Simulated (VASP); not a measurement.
Runs of VASP 6.6.1 on TiO2. The structure is that of space group I4_1/amd (No. 141), or close to it. The cells are those of the table. 

```csv
cell,gap on the mesh (eV),pressure (GPa),largest force (eV/Å)
"a = 5.384 Å, angles 139.4, 139.4, 58.7°, 6 atoms",(b),16.1,0.39
"a = 5.530 Å, angles 139.4, 139.4, 58.7°, 6 atoms",2.05,-2.5,0.10
"a = 5.422 Å, angles 139.4, 139.4, 58.7°, 6 atoms",(a),10.7,0.25
"a = 5.494 Å, angles 139.4, 139.4, 58.7°, 6 atoms",2.09,(c),0.01
"a = 5.565 Å, angles 139.4, 139.4, 58.7°, 6 atoms",2.00,-6.0,0.20
```

Alike in all rows: task single point; level PBE; potentials or basis VASP PAW PBE potentials, release 64 (Ti_sv, O); no spin polarisation; k mesh 8 × 8 × 8; cutoff (eV) 520; smearing gaussian 0.01 eV.

Task: Fill in the values left out.

Result: (a) 2.19; (b) 2.23; (c) 1.5.

Caveats: the cell stands under pressure (at least some runs); the cell stands under tension (at least some runs).

A k mesh can miss the band edges.

Cost: 5 timed runs behind this (PBE single point; inputs of 6 atoms) needed 4.1 to 6.6 min of wall time each (median 5.5 min), on one MPI rank of Intel Xeon 6975P-C (Granite Rapids). Launch command: `mpirun -np 1 vasp_std > vasp.out`. The hosts were shared with other jobs.
